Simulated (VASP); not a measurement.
# GaN (P6_3mc) in VASP: relaxation of cell and atoms with PBE

Aim: the relaxation of cell and atoms of GaN with PBE.

Program: VASP 6.6.1. These are calculated values, not measurements. Logs are shortened: lines on timing, memory, paths and dates and some standing lists are left out, and cuts for length are marked.

## (1) The cell of the first run

Symmetry: P6_3mc, No. 186, hexagonal system. The conventional cell has a = 3.180 Å, b = 3.180 Å, c = 5.166 Å, α = 90.00°, β = 90.00°, γ = 120.00°. Ga (site symmetry 3m) has 4 N at 1.94 to 1.95 Å within 2.6 Å. Within 2.6 Å of N (site symmetry 3m) lie 4 Ga at 1.94 to 1.95 Å.

## (2) Relaxation of cell and atoms, PBE

Contents of INCAR:

```
ALGO     = Normal         # electronic algorithm
EDIFF    = 1E-7           # SCF threshold, eV
EDIFFG   = -0.01          # ionic threshold
ENCUT    = 600            # plane-wave cutoff, eV
GGA      = PE             # functional
GGA_COMPAT= False        
IBRION   = 2              # ionic algorithm
ISIF     = 3              # what is computed and relaxed
ISMEAR   = 0              # smearing method
LASPH    = True           # aspherical terms in the spheres
LCHARG   = False          # write CHGCAR
LREAL    = False          # projectors in reciprocal space
LWAVE    = False          # write WAVECAR
NELM     = 120            # most SCF steps
NELMIN   = 4            
NSW      = 60             # ionic steps
PREC     = Accurate       # precision mode
SIGMA    = 0.01           # smearing width, eV
```

Contents of KPOINTS:

```
k-points
0
Gamma
  6 6 4
```

Contents of POSCAR:

```
GaN
1.0
    3.1800000000      0.0000000000      0.0000000000
   -1.5900000000      2.7539607800      0.0000000000
    0.0000000000      0.0000000000      5.1660000000
Ga N
2 2
Direct
    0.3333333300      0.6666666700      0.0000000000
    0.6666666700      0.3333333300      0.5000000000
    0.3333333300      0.6666666700      0.3750000000
    0.6666666700      0.3333333300      0.8750000000
```

Potentials or basis: VASP PAW PBE potentials, release 64 (Ga_d, N).

Run with:

```console
> cat potpaw_PBE.64/Ga_d/POTCAR potpaw_PBE.64/N/POTCAR > POTCAR
> mpirun -np 1 vasp_std > vasp.out
```

OUTCAR:

```text
EDIFF = 1E-7
   EDIFFG = -0.01
   ENCUT = 600
   GGA = PE
   IBRION = 2
   ISIF = 3
   ISMEAR = 0
   LASPH = True
   LREAL = False
   NELM = 120
   NELMIN = 4
   NSW = 60
   PREC = Accurate

 ion  position               nearest neighbor table
   1  0.333  0.667  0.000-   3 1.94   4 1.95   4 1.95   4 1.95
   2  0.667  0.333  0.500-   4 1.94   3 1.95   3 1.95   3 1.95
   3  0.333  0.667  0.375-   1 1.94   2 1.95   2 1.95   2 1.95
   4  0.667  0.333  0.875-   2 1.94   1 1.95   1 1.95   1 1.95

  LATTYP: Found a hexagonal cell.
 ALAT       =     3.1800000000
 C/A-ratio  =     1.6245283019

  Lattice vectors:

 A1 = (   3.1800000000,   0.0000000000,   0.0000000000)
 A2 = (  -1.5900000000,   2.7539607800,   0.0000000000)
 A3 = (   0.0000000000,   0.0000000000,   5.1660000000)

Analysis of symmetry for initial positions (statically):
=====================================================================
 Subroutine PRICEL returns:
 Original cell was already a primitive cell.

 Routine SETGRP: Setting up the symmetry group for a
 hexagonal supercell.

 Subroutine GETGRP returns: Found 12 space group operations
 (whereof  6 operations were pure point group operations)
 out of a pool of 24 trial point group operations.

The static configuration has the point symmetry C_3v.
 The point group associated with its full space group is C_6v.

Analysis of symmetry for dynamics (positions and initial velocities):
=====================================================================
 Subroutine PRICEL returns:
 Original cell was already a primitive cell.

 Routine SETGRP: Setting up the symmetry group for a
 hexagonal supercell.

 Subroutine GETGRP returns: Found 12 space group operations
 (whereof  6 operations were pure point group operations)
 out of a pool of 24 trial point group operations.

The dynamic configuration has the point symmetry C_3v.
 The point group associated with its full space group is C_6v.

 Subroutine INISYM returns: Found 12 space group operations
 (whereof  6 operations are pure point group operations),
 and found     1 'primitive' translations

----------------------------------------------------------------------------------------

                                     Primitive cell

  volume of cell :      45.2417

  direct lattice vectors                    reciprocal lattice vectors
     3.180000000  0.000000000  0.000000000     0.314465409  0.181556689  0.000000000
    -1.590000000  2.753960780  0.000000000     0.000000000  0.363113377  0.000000000
     0.000000000  0.000000000  5.166000000     0.000000000  0.000000000  0.193573364

[... 75 lines left out ...]
   ISTART =      0    job   : 0-new  1-cont  2-samecut
   ICHARG =      2    charge: 1-file 2-atom 10-const
   ISPIN  =      1    spin polarized calculation?
   LNONCOLLINEAR =      F non collinear calculations
   LSORBIT =      F    spin-orbit coupling
   LASPH  =      T    aspherical Exc in radial PAW
   ENCUT  =  600.0 eV  44.10 Ry    6.64 a.u.   6.35  6.35 10.32*2*pi/ulx,y,z
   NELM   =    120;   NELMIN=  4; NELMDL= -5     # of ELM steps
   EDIFF  = 0.1E-06   stopping-criterion for ELM
   LREAL  =      F    real-space projection
   EDIFFG = -.1E-01   stopping-criterion for IOM
   NSW    =     60    number of steps for IOM
   IBRION =      2    ionic relax: 0-MD 1-quasi-New 2-CG
   NFREE  =      1    steps in history (QN), initial steepest desc. (CG)
   ISIF   =      3    stress and relaxation
   ISYM   =      2    0-nonsym 1-usesym 2-fastsym
   POTIM  = 0.5000    time-step for ionic-motion
   TEBEG  =    0.0;   TEEND  =   0.0 temperature during run
   PSTRESS=    0.0 pullay stress
   NELECT =      36.0000    total number of electrons
   NUPDOWN=      -1.0000    fix difference up-down
   EMIN   =  10.00;   EMAX   =-10.00  energy-range for DOS
   EFERMI =   0.00;   METHOD = LEGACY
   ISMEAR =     0;   SIGMA  =   0.01  broadening in eV -4-tet -1-fermi 0-gaus
   EFERMI_NEDOS =   21; number of points for ismear=-14 and -15
   IALGO  =     38    algorithm
   IMIX   =      4    mixing-type and parameters
     AMIX     =   0.40;   BMIX     =  1.00
     AMIX_MAG =   1.60;   BMIX_MAG =  1.00
  volume/ion in A,a.u.               =      11.31        76.33
  Fermi-wavevector in a.u.,A,eV,Ry     =   1.517036  2.866782 31.312427  2.301398
  Thomas-Fermi vector in A             =   2.626345
   LORBIT       =      0    0 simple, 1 ext, 2 COOP (PROOUT), +10 PAW based schemes
   GGA     = PE    functional components
   LHFCALC =     F    Hartree Fock is set to
   AEXX    =    0.0000 exact exchange contribution
   IVDW    =     0    specifies the selected vdW correction
   LEPSILON=     F    determine dielectric tensor
   LRPA    =     F    only Hartree local field effects (RPA)
 conjugate gradient relaxation of ions
 non-spin polarized calculation
 Gauss-broadening in eV      SIGMA  =   0.01
  energy-cutoff  :      600.00
  volume of cell :       45.24
 maximum number of plane-waves:      1530
 NGX is ok and might be reduce to    28

--------------------------------------- Ionic step        1  -------------------------------------------

 number of electron      35.9999995 magnetization

 Free energy of the ion-electron system (eV)
  ---------------------------------------------------
  ext. energy  EPLUGINS =         0.00000000
  ---------------------------------------------------
  free energy    TOTEN  =       -24.28361267 eV

  energy without entropy =      -24.28361267  energy(sigma->0) =      -24.28361267

------------------------ aborting loop because EDIFF is reached ----------------------------------------

  FORCE on cell =-STRESS in cart. coord.  units (eV):
  Direction    XX          YY          ZZ          XY          YZ          ZX
  --------------------------------------------------------------------------------------
  -------------------------------------------------------------------------------------
  Total        1.8225273      1.8225273      2.4177398      0.0000000      0.0000000      0.0000000
  in kB       64.5424372     64.5424370     85.6211113      0.0000000      0.0000000      0.0000000
  external PRESSURE =      71.5686618 kB  Pullay stress =       0.0000000 kB
[... 139 lines left out ...]
--------------------------------------- Ionic step        5  -------------------------------------------

 number of electron      36.0000002 magnetization

 Free energy of the ion-electron system (eV)
  ---------------------------------------------------
  ext. energy  EPLUGINS =         0.00000000
  ---------------------------------------------------
  free energy    TOTEN  =       -24.32355578 eV

  energy without entropy =      -24.32355578  energy(sigma->0) =      -24.32355578

 E-fermi :   5.1217     XC(G=0): -11.5191

 val. band max:        5.0220428414   @ k =   0.0000   0.0000   0.0000
 cond. band min:       6.7404073599   @ k =   0.0000   0.0000   0.0000
 fundamental gap:      1.7183645185
 Fermi energy:         5.1216571773

 k-point     1 :       0.0000    0.0000    0.0000
  band No.  band energies     occupation
      1     -10.7232      2.00000
      2      -9.8973      2.00000
      3      -8.4039      2.00000
      4      -8.3888      2.00000
      5      -8.3888      2.00000
      6      -8.3329      2.00000
[... 545 lines left out ...]
  FREE ENERGIE OF THE ION-ELECTRON SYSTEM (eV)
  ---------------------------------------------------
  free  energy   TOTEN  =       -24.3235557765 eV

  energy  without entropy=      -24.3235557765  energy(sigma->0) =      -24.32355578

 reached required accuracy - stopping structural energy minimisation
```

OSZICAR:

```text
N       E                     dE             d eps       ncg     rms          rms(c)
DAV:   1     0.295985504805E+03    0.29599E+03   -0.20056E+04   970   0.337E+03
DAV:   2     0.112558679877E+02   -0.28473E+03   -0.27702E+03   994   0.566E+02
DAV:   3    -0.265000050508E+02   -0.37756E+02   -0.37449E+02  1050   0.166E+02
DAV:   4    -0.283104119276E+02   -0.18104E+01   -0.18044E+01  1256   0.374E+01
[... 48 lines left out ...]
DAV:   1    -0.243236043858E+02   -0.82774E-04   -0.50265E-03   974   0.577E-01    0.480E-02
DAV:   2    -0.243235759812E+02    0.28405E-04   -0.17445E-04  1294   0.187E-01    0.282E-02
DAV:   3    -0.243235549578E+02    0.21023E-04   -0.28964E-05  1208   0.833E-02    0.262E-03
DAV:   4    -0.243235557914E+02   -0.83355E-06   -0.93089E-06   950   0.311E-02    0.146E-03
DAV:   5    -0.243235557765E+02    0.14827E-07   -0.23830E-07   832   0.502E-03
   5 F= -.24323556E+02 E0= -.24323556E+02  d E =-.341574E-04
```

Wall time 1.8 min (1 thread of Intel Xeon (Emerald Rapids), shared host); peak memory 0.19 GiB.

What came out:

| Quantity | Value |
| --- | --- |
| Free energy | -24.3236 eV |
| Relaxed volume | 11.75 Å³/atom |
| Relaxed cell | a = 3.217 Å, b = 3.217 Å, c = 5.243 Å, α = 90.00°, β = 90.00°, γ = 120.00° |
| Space group after relaxing (to 0.1 Å) | P6_3mc (No. 186) |
| Energy gained by relaxing | 10.0 meV/atom |
| Ionic steps | 5 |
| Pressure after relaxing | 0.1 GPa |
| Largest force after relaxing | 0.008 eV/Å |
| Band gap on the k mesh | 1.72 eV |

Forces on the atoms (eV/Å):
```
Ga   0.000  0.000 -0.008
Ga   0.000  0.000 -0.008
N    0.000  0.000  0.008
N    0.000  0.000  0.008
```

Step by step:
```csv
step,energy change (eV),largest force (eV/Å),pressure (GPa),volume (Å³)
1,0.0000,0.1347,7.16,45.24
2,-0.0115,0.0607,-5.30,48.63
3,-0.0399,0.0118,-0.03,47.03
4,-0.0399,0.0137,0.11,46.99
5,-0.0399,0.0077,0.09,46.99
```

Final structure:
```
CELL_PARAMETERS angstrom
3.21715 0.00000 0.00000
-1.60858 2.78614 0.00000
0.00000 0.00000 5.24263
ATOMIC_POSITIONS crystal
Ga 0.33333 0.66667 0.99923
Ga 0.66667 0.33333 0.49923
N 0.33333 0.66667 0.37577
N 0.66667 0.33333 0.87577
```
